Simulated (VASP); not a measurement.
# Li8SF6 (a cell with a defect) in VASP: further runs

The runs below take Li8SF6 (a cell with a defect) through single point, with PBEsol.

All numbers are computed with VASP 6.6.1; they aren't measurements. Logs are shortened: lines on timing, memory, paths and dates and some standing lists are left out, and cuts for length are marked.

## (1) The cell of the first run

The cell holds a defect, 15 atoms: a = 8.015 Å, b = 4.008 Å, c = 4.008 Å, α = 90.00°, β = 90.00°, γ = 90.00°.

## (2) Single point, PBEsol, collinear spin

Input file INCAR:

```
PREC = Accurate
ENCUT = 520
EDIFF = 1E-7
ISMEAR = -1
SIGMA = 0.05
LREAL = Auto
LASPH = T
NELM = 150
ALGO = Normal
ISIF = 2
LWAVE = F
LCHARG = F
ISPIN = 2
MAGMOM = 0 0 0 0 0 0 0.286 0.286 0.286 0.286 0.286 0.286 0 0 0.286
LORBIT = 11
GGA = PS
NBANDS = 53
NELECT = 70.0
```

Input file KPOINTS:

```
Automatic mesh
0
Gamma
  1 1 1
```

Input file POSCAR:

```
Li8SF6
1.0
    8.0151850000      0.0000000000      0.0000000000
    0.0000000000      4.0075920000      0.0000000000
    0.0000000000      0.0000000000      4.0075920000
F S Li
6 1 8
Direct
    0.7550380000      0.0051090000      0.9865320000
    0.9888220000      0.5232740000      0.0166990000
    0.9964060000      0.0034850000      0.4992910000
    0.4949220000      0.0036840000      0.5200530000
    0.2567080000      0.5065600000      0.4868690000
    0.7509590000      0.4985540000      0.4824780000
    0.5042800000      0.4854280000      0.0129470000
    0.0086770000      0.9947460000      0.9970960000
    0.5026720000      0.0030910000      0.0022620000
    0.2502610000      0.5018980000      0.9982380000
    0.7566610000      0.5057750000      0.9952400000
    0.2415460000      0.9745200000      0.5089580000
    0.7512230000      0.9827270000      0.5301350000
    0.0123190000      0.4970250000      0.4586790000
    0.5005030000      0.4987600000      0.4949380000
```

Potentials or basis: VASP PAW PBE potentials, release 64 (F, S, Li_sv).

Launch:

```bash
$ cat potpaw_PBE.64/F/POTCAR potpaw_PBE.64/S/POTCAR potpaw_PBE.64/Li_sv/POTCAR > POTCAR
$ mpirun -np 1 vasp_gam > vasp.out
```

OUTCAR:

```text
PREC = Accurate
   ENCUT = 520
   EDIFF = 1E-7
   ISMEAR = -1
   LREAL = Auto
   LASPH = T
   NELM = 150
   ISIF = 2
   ISPIN = 2
   LORBIT = 11
   GGA = PS
   NELECT = 70.0

 ion  position               nearest neighbor table
   1  0.755  0.005  0.987-  13 1.83  11 2.00  11 2.01   9 2.02   8 2.03  13 2.18
   2  0.989  0.523  0.017-  14 1.78  11 1.86   8 1.90  10 2.10   8 2.13  14 2.25
   3  0.996  0.003  0.499-  12 1.97  13 1.97  14 1.99   8 2.00   8 2.02  14 2.04
   4  0.495  0.004  0.520-   9 1.93  15 1.99  15 2.03  12 2.03  13 2.06   9 2.08
   5  0.257  0.507  0.487-  12 1.88  15 1.95  10 1.96  14 1.96  10 2.05  12 2.14
   6  0.751  0.499  0.482-  13 1.95  11 1.95  15 2.01  11 2.06  13 2.08  14 2.10
   7  0.504  0.485  0.013-  15 1.93   9 1.93  11 2.03  10 2.04   9 2.08  15 2.08
   8  0.009  0.995  0.997-   2 1.90   3 2.00   3 2.02   1 2.03   2 2.13
   9  0.503  0.003  0.002-   4 1.93   7 1.93   1 2.02   7 2.08   4 2.08
  10  0.250  0.502  0.998-   5 1.96   7 2.04   5 2.05   2 2.10
  11  0.757  0.506  0.995-   2 1.86   6 1.95   1 2.00   1 2.01   7 2.03   6 2.06
  12  0.242  0.975  0.509-   5 1.88   3 1.97   4 2.03   5 2.14
  13  0.751  0.983  0.530-   1 1.83   6 1.95   3 1.97   4 2.06   6 2.08   1 2.18
  14  0.012  0.497  0.459-   2 1.78   5 1.96   3 1.99   3 2.04   6 2.10   2 2.25
  15  0.501  0.499  0.495-   7 1.93   5 1.95   4 1.99   6 2.01   4 2.03   7 2.08

  LATTYP: Found a simple tetragonal cell.
 ALAT       =     4.0075920000
 C/A-ratio  =     2.0000002495

  Lattice vectors:

 A1 = (   0.0000000000,   4.0075920000,   0.0000000000)
 A2 = (   0.0000000000,   0.0000000000,   4.0075920000)
 A3 = (   8.0151850000,   0.0000000000,   0.0000000000)

Analysis of symmetry for initial positions (statically):
=====================================================================
 Subroutine PRICEL returns:
 Original cell was already a primitive cell.

 Routine SETGRP: Setting up the symmetry group for a
 simple tetragonal supercell.

 Subroutine GETGRP returns: Found  1 space group operations
 (whereof  1 operations were pure point group operations)
 out of a pool of 16 trial point group operations.

The static configuration has the point symmetry C_1 .

Analysis of symmetry for dynamics (positions and initial velocities):
=====================================================================
 Subroutine PRICEL returns:
 Original cell was already a primitive cell.

 Routine SETGRP: Setting up the symmetry group for a
 simple tetragonal supercell.

[... 233 lines left out ...]
      2     -41.5137      1.00000
      3     -41.1262      1.00000
      4     -40.9079      1.00000
      5     -39.7802      1.00000
      6     -39.3743      1.00000
[... 39 lines left out ...]
     46      13.7244      0.00000
     47      14.8279      0.00000
 [bands above 47 left out]

------------------------ aborting loop because EDIFF is reached ----------------------------------------

  FORCE on cell =-STRESS in cart. coord.  units (eV):
  Direction    XX          YY          ZZ          XY          YZ          ZX
  --------------------------------------------------------------------------------------
  -------------------------------------------------------------------------------------
  Total       -6.2865671    -11.9402954     -7.9992516      1.1895216     -0.2846028     -0.1237362
  in kB      -78.2426564   -148.6089968    -99.5587393     14.8047938     -3.5421678     -1.5400212
  external PRESSURE =    -108.8034642 kB  Pullay stress =       0.0000000 kB

 VOLUME and BASIS-vectors are now :
 -----------------------------------------------------------------------------
  energy-cutoff  :      520.00
  volume of cell :      128.73
      direct lattice vectors                 reciprocal lattice vectors
     8.015185000  0.000000000  0.000000000     0.124763184  0.000000000  0.000000000
     0.000000000  4.007592000  0.000000000     0.000000000  0.249526399  0.000000000
     0.000000000  0.000000000  4.007592000     0.000000000  0.000000000  0.249526399

 POSITION                                       TOTAL-FORCE (eV/Angst)
 -----------------------------------------------------------------------------------
      6.05177      0.02047      3.95362        -0.640480      0.256380      0.540849
      7.92559      2.09707      0.06692         1.805168     -0.351471     -0.894423
      7.98638      0.01397      2.00095         1.433610     -0.078358     -0.145454
      3.96689      0.01476      2.08416        -0.459392      0.048583     -0.375527
      2.05756      2.03009      1.95117         0.036147     -0.220607      0.315675
      6.01908      1.99800      1.93357        -0.957847     -0.127254      0.398988
      4.04190      1.94540      0.05189         0.352562      0.946255     -1.375135
      0.06955      3.98654      3.99595        -1.717751      0.309832      0.106541
      4.02901      0.01239      0.00907         0.765351     -1.660894      0.238148
      2.00589      2.01140      4.00053        -2.775385     -0.072903     -0.123570
      6.06478      2.02694      3.98852         2.623364      0.108556     -0.162361
      1.93604      3.90548      2.03970        -0.015914      0.414377     -0.222896
      6.02119      3.93837      2.12456         0.446935      0.346498     -0.830914
      0.09874      1.99187      1.83820        -1.232330      0.088372      0.967457
      4.01162      1.99883      1.98351         0.335961     -0.007367      1.562621
 -----------------------------------------------------------------------------------
    total drift:                                0.007652      0.013265      0.000774

  FREE ENERGIE OF THE ION-ELECTRON SYSTEM (eV)
  ---------------------------------------------------
  free  energy   TOTEN  =       -72.0210314848 eV

  energy  without entropy=      -71.9802105929  energy(sigma->0) =      -72.00062104

 total charge

# of ion       s       p       d       tot
------------------------------------------
    1        1.735   4.298   0.000   6.033
    2        1.729   4.348   0.000   6.077
    3        1.728   4.336   0.000   6.064
    4        1.734   4.300   0.000   6.033
    5        1.736   4.319   0.000   6.056
    6        1.736   4.281   0.000   6.018
    7        1.388   2.369   0.000   3.757
    8        1.990   0.073   0.000   2.063
    9        2.005   0.178   0.000   2.183
   10        2.017   0.080   0.000   2.097
   11        2.010   0.097   0.000   2.107
   12        2.003   0.057   0.000   2.059
   13        1.997   0.072   0.000   2.068
   14        1.999   0.076   0.000   2.075
   15        2.011   0.146   0.000   2.157
--------------------------------------------------
tot         27.819  29.030   0.000  56.849

 magnetization (x)

# of ion       s       p       d       tot
------------------------------------------
    1        0.001   0.159   0.000   0.161
    2        0.000   0.029   0.000   0.029
    3        0.000   0.038   0.000   0.039
    4        0.001   0.201   0.000   0.203
    5        0.001   0.067   0.000   0.068
    6        0.002   0.195   0.000   0.196
    7        0.021   0.767   0.000   0.788
    8        0.000  -0.000   0.000  -0.000
    9       -0.001   0.005   0.000   0.004
   10        0.005   0.009   0.000   0.014
   11        0.004   0.004   0.000   0.007
   12       -0.000  -0.000   0.000  -0.001
   13       -0.000  -0.001   0.000  -0.001
   14       -0.000  -0.000   0.000  -0.000
   15        0.000   0.049   0.000   0.049
--------------------------------------------------
tot          0.034   1.522   0.000   1.557
```

stdout:

```text
POSCAR found type information on POSCAR F S Li
 POSCAR found :  3 types and      15 ions
 scaLAPACK will be used
 -----------------------------------------------------------------------------
|                                                                             |
|                                                                             |
|     You enforced a specific xc type in the INCAR file but a different       |
|     I HOPE YOU KNOW WHAT YOU ARE DOING!                                     |
|                                                                             |
 -----------------------------------------------------------------------------

 LDA part: xc-table for (Slater+PW92), standard interpolation
 POSCAR, INCAR and KPOINTS ok, starting setup
 FFT: planning ... GRIDC
 FFT: planning ... GRID_SOFT
 FFT: planning ... GRID
 WAVECAR not read
 entering main loop
 the old and the new charge density differ
 old charge density:    72.00000 new   70.00000
    0.126E+01
```

It took 46 s on 1 thread of Intel Xeon Platinum 8375C at 2.90GHz (Ice Lake), shared host; peak memory 0.25 GiB.

Results:

| Property | Result |
| --- | --- |
| Free energy | -72.0210 eV |
| Largest force | 2.779 eV/Å |
| Net moment | 2.00 μB per cell |
| Site moments | F +0.16, +0.03, +0.04, +0.20, +0.07; S +0.79; Li -0.00, +0.00, +0.01, +0.05 μB |
| Valence electrons inside the program's atomic spheres | F 6.03, 6.08, 6.06, 6.02; S 3.76; Li 2.06, 2.18, 2.10, 2.11, 2.07, 2.08, 2.16 |

Forces on the atoms (eV/Å):
```
F   -0.640  0.256  0.541
F    1.805 -0.351 -0.894
F    1.434 -0.078 -0.145
F   -0.459  0.049 -0.376
F    0.036 -0.221  0.316
F   -0.958 -0.127  0.399
S    0.353  0.946 -1.375
Li  -1.718  0.310  0.107
Li   0.765 -1.661  0.238
Li  -2.775 -0.073 -0.124
Li   2.623  0.109 -0.162
Li  -0.016  0.414 -0.223
Li   0.447  0.346 -0.831
Li  -1.232  0.088  0.967
Li   0.336 -0.007  1.563
```

Levels at points of the mesh, in eV from the Fermi level:
Spin up:
| k point | band 32 | band 33 | band 34 | band 35 | band 36 | band 37 | band 38 | band 39 | band 40 | band 41 |
| --- | --- | --- | --- | --- | --- | --- | --- | --- | --- | --- |
| (0.00, 0.00, 0.00) | -1.06 | -0.81 | -0.69 | -0.65 | -0.52 | 5.38 | 9.12 | 9.62 | 9.74 | 10.74 |
Spin down:
| k point | band 32 | band 33 | band 34 | band 35 | band 36 | band 37 |
| --- | --- | --- | --- | --- | --- | --- |
| (0.00, 0.00, 0.00) | -0.66 | -0.62 | -0.09 | 0.09 | 0.29 | 5.49 |

Caveat: the k points lie up to 1.57 Å⁻¹ apart; the cell carries a net charge on a neutralising background, which shifts energy and pressure; the cell is charged against a uniform background, so pressure and absolute levels hang on convention; the cutoff is under 1.25 times the usual one of these potentials, so pressure, stress and relaxed cells hold a basis-set (Pulay) error; the PAW data sets were made with another functional, which shifts forces and pressure a little.

## (3) Single point, PBEsol, collinear spin

INCAR: that of step 2 with these lines changed.

```diff
@@ -2,3 +2,3 @@
 ENCUT = 520
-EDIFF = 1E-7
+EDIFF = 1E-6
 ISMEAR = -1
@@ -16,3 +16,3 @@
 GGA = PS
+NELECT = 70.0
 NBANDS = 53
-NELECT = 70.0
```

Input file KPOINTS:

```
Automatic mesh
0
Gamma
  1 1 1
  0.5 0.5 0.5
```

POSCAR is that of step 2.

Potentials or basis: VASP PAW PBE potentials, release 64 (F, S, Li_sv).

Launch:

```bash
$ cat potpaw_PBE.64/F/POTCAR potpaw_PBE.64/S/POTCAR potpaw_PBE.64/Li_sv/POTCAR > POTCAR
$ mpirun -np 1 vasp_std > vasp.out
```

OUTCAR:

```text
PREC = Accurate
   ENCUT = 520
   EDIFF = 1E-6
   ISMEAR = -1
   LREAL = Auto
   LASPH = T
   NELM = 150
   ISIF = 2
   ISPIN = 2
   LORBIT = 11
   GGA = PS
   NELECT = 70.0

 ion  position               nearest neighbor table
   1  0.755  0.005  0.987-  13 1.83  11 2.00  11 2.01   9 2.02   8 2.03  13 2.18
   2  0.989  0.523  0.017-  14 1.78  11 1.86   8 1.90  10 2.10   8 2.13  14 2.25
   3  0.996  0.003  0.499-  12 1.97  13 1.97  14 1.99   8 2.00   8 2.02  14 2.04
   4  0.495  0.004  0.520-   9 1.93  15 1.99  15 2.03  12 2.03  13 2.06   9 2.08
   5  0.257  0.507  0.487-  12 1.88  15 1.95  10 1.96  14 1.96  10 2.05  12 2.14
   6  0.751  0.499  0.482-  13 1.95  11 1.95  15 2.01  11 2.06  13 2.08  14 2.10
   7  0.504  0.485  0.013-  15 1.93   9 1.93  11 2.03  10 2.04   9 2.08  15 2.08
   8  0.009  0.995  0.997-   2 1.90   3 2.00   3 2.02   1 2.03   2 2.13
   9  0.503  0.003  0.002-   4 1.93   7 1.93   1 2.02   7 2.08   4 2.08
  10  0.250  0.502  0.998-   5 1.96   7 2.04   5 2.05   2 2.10
  11  0.757  0.506  0.995-   2 1.86   6 1.95   1 2.00   1 2.01   7 2.03   6 2.06
  12  0.242  0.975  0.509-   5 1.88   3 1.97   4 2.03   5 2.14
  13  0.751  0.983  0.530-   1 1.83   6 1.95   3 1.97   4 2.06   6 2.08   1 2.18
  14  0.012  0.497  0.459-   2 1.78   5 1.96   3 1.99   3 2.04   6 2.10   2 2.25
  15  0.501  0.499  0.495-   7 1.93   5 1.95   4 1.99   6 2.01   4 2.03   7 2.08

  LATTYP: Found a simple tetragonal cell.
 ALAT       =     4.0075920000
 C/A-ratio  =     2.0000002495
[... 339 lines left out ...]
      4.02901      0.01239      0.00907         1.590582     -1.287760     -0.251306
      2.00589      2.01140      4.00053        -2.774799     -0.211183     -0.074163
      6.06478      2.02694      3.98852         2.949054      0.067600      0.052957
      1.93604      3.90548      2.03970        -0.574990      0.358282     -0.012973
      6.02119      3.93837      2.12456         0.800067      0.092610     -0.264568
      0.09874      1.99187      1.83820        -0.607456     -0.163460      0.388486
      4.01162      1.99883      1.98351         0.249880      0.223031      1.281302
 -----------------------------------------------------------------------------------
    total drift:                                0.008051      0.015263     -0.007053

  FREE ENERGIE OF THE ION-ELECTRON SYSTEM (eV)
  ---------------------------------------------------
  free  energy   TOTEN  =       -64.8102388715 eV

  energy  without entropy=      -64.7679274611  energy(sigma->0) =      -64.78908317

 total charge

# of ion       s       p       d       tot
------------------------------------------
    1        1.723   4.355   0.000   6.078
    2        1.719   4.396   0.000   6.115
    3        1.718   4.387   0.000   6.105
    4        1.721   4.339   0.000   6.060
    5        1.720   4.379   0.000   6.100
    6        1.724   4.342   0.000   6.067
    7        1.358   2.416   0.000   3.775
    8        2.034   0.015   0.000   2.049
    9        2.078   0.045   0.000   2.123
   10        2.034   0.059   0.000   2.093
   11        2.043   0.052   0.000   2.095
   12        2.023   0.033   0.000   2.056
   13        2.033   0.025   0.000   2.058
   14        2.035   0.028   0.000   2.063
   15        2.069   0.053   0.000   2.122
--------------------------------------------------
tot         28.035  28.923   0.000  56.959

 magnetization (x)

# of ion       s       p       d       tot
------------------------------------------
    1        0.001   0.098   0.000   0.099
    2        0.001   0.018   0.000   0.019
    3        0.000   0.006   0.000   0.006
    4        0.003   0.265   0.000   0.267
    5        0.002   0.040   0.000   0.043
    6        0.002   0.147   0.000   0.149
    7        0.021   0.866   0.000   0.888
    8       -0.000   0.000   0.000   0.000
    9        0.008   0.001   0.000   0.010
   10        0.000   0.007   0.000   0.007
   11       -0.001   0.001   0.000  -0.000
   12       -0.000  -0.000   0.000  -0.001
   13       -0.000  -0.000   0.000  -0.001
   14       -0.000   0.001   0.000   0.001
   15        0.014   0.001   0.000   0.015
--------------------------------------------------
tot          0.050   1.451   0.000   1.501
```

OSZICAR:

```text
N       E                     dE             d eps       ncg     rms          rms(c)
DAV:   1     0.613935370085E+03    0.61394E+03   -0.33146E+04   212   0.145E+03
DAV:   2     0.928323813720E+00   -0.61301E+03   -0.57922E+03   236   0.397E+02
[... 15 lines left out ...]
DAV:  18    -0.648102170674E+02   -0.17886E-04   -0.19880E-04   304   0.510E-02    0.378E-02
DAV:  19    -0.648102254388E+02   -0.83714E-05   -0.40910E-05   224   0.235E-02    0.261E-02
DAV:  20    -0.648102346035E+02   -0.91647E-05   -0.21431E-05   248   0.193E-02    0.240E-02
DAV:  21    -0.648102373998E+02   -0.27962E-05   -0.10701E-05   240   0.161E-02    0.679E-03
DAV:  22    -0.648102384287E+02   -0.10289E-05   -0.21453E-06   216   0.681E-03    0.536E-03
DAV:  23    -0.648102388715E+02   -0.44284E-06   -0.17624E-06   208   0.577E-03
   1 F= -.64810239E+02 E0= -.64789083E+02  d E =-.423114E-01  mag=     1.9787
```

stdout:

```text
POSCAR found type information on POSCAR F S Li
 POSCAR found :  3 types and      15 ions
 scaLAPACK will be used
 -----------------------------------------------------------------------------
|                                                                             |
|                                                                             |
|     You enforced a specific xc type in the INCAR file but a different       |
|     I HOPE YOU KNOW WHAT YOU ARE DOING!                                     |
|                                                                             |
 -----------------------------------------------------------------------------

 LDA part: xc-table for (Slater+PW92), standard interpolation
 POSCAR, INCAR and KPOINTS ok, starting setup
 FFT: planning ... GRIDC
 FFT: planning ... GRID_SOFT
 FFT: planning ... GRID
 WAVECAR not read
 entering main loop
 the old and the new charge density differ
 old charge density:    72.00000 new   70.00000
    0.133E+01
```

Run time: 43 s. Hardware: 1 thread of Intel Xeon Platinum 8375C at 2.90GHz (Ice Lake), shared host; peak memory 0.25 GiB.

Results:

```
Free energy                                           : -64.8102 eV
Largest force                                         : 2.950 eV/Å
Net moment                                            : 1.98 μB per cell
Site moments                                          : F +0.10, +0.02, +0.01, +0.27, +0.04, +0.15; S +0.89; Li +0.00, +0.01, -0.00 μB
Valence electrons inside the program's atomic spheres : F 6.08, 6.12, 6.11, 6.06, 6.10, 6.07; S 3.77; Li 2.05, 2.12, 2.09, 2.10, 2.06
```

Forces on the atoms (eV/Å):
```
F   -0.903  0.402  0.231
F    1.189 -0.084 -0.570
F    1.373  0.126  0.345
F   -0.935 -0.241  0.012
F    0.029  0.098  0.079
F   -0.928 -0.058 -0.034
S    0.131  0.606 -1.053
Li  -1.589  0.072 -0.130
Li   1.591 -1.288 -0.251
Li  -2.775 -0.211 -0.074
Li   2.949  0.068  0.053
Li  -0.575  0.358 -0.013
Li   0.800  0.093 -0.265
Li  -0.607 -0.163  0.388
Li   0.250  0.223  1.281
```

Caveat: the k points lie up to 1.57 Å⁻¹ apart; the cell carries a net charge on a neutralising background, which shifts energy and pressure; the cell is charged against a uniform background, so pressure and absolute levels hang on convention; the cutoff is under 1.25 times the usual one of these potentials, so pressure, stress and relaxed cells hold a basis-set (Pulay) error; the PAW data sets were made with another functional, which shifts forces and pressure a little.

[end of part 1 of 2]
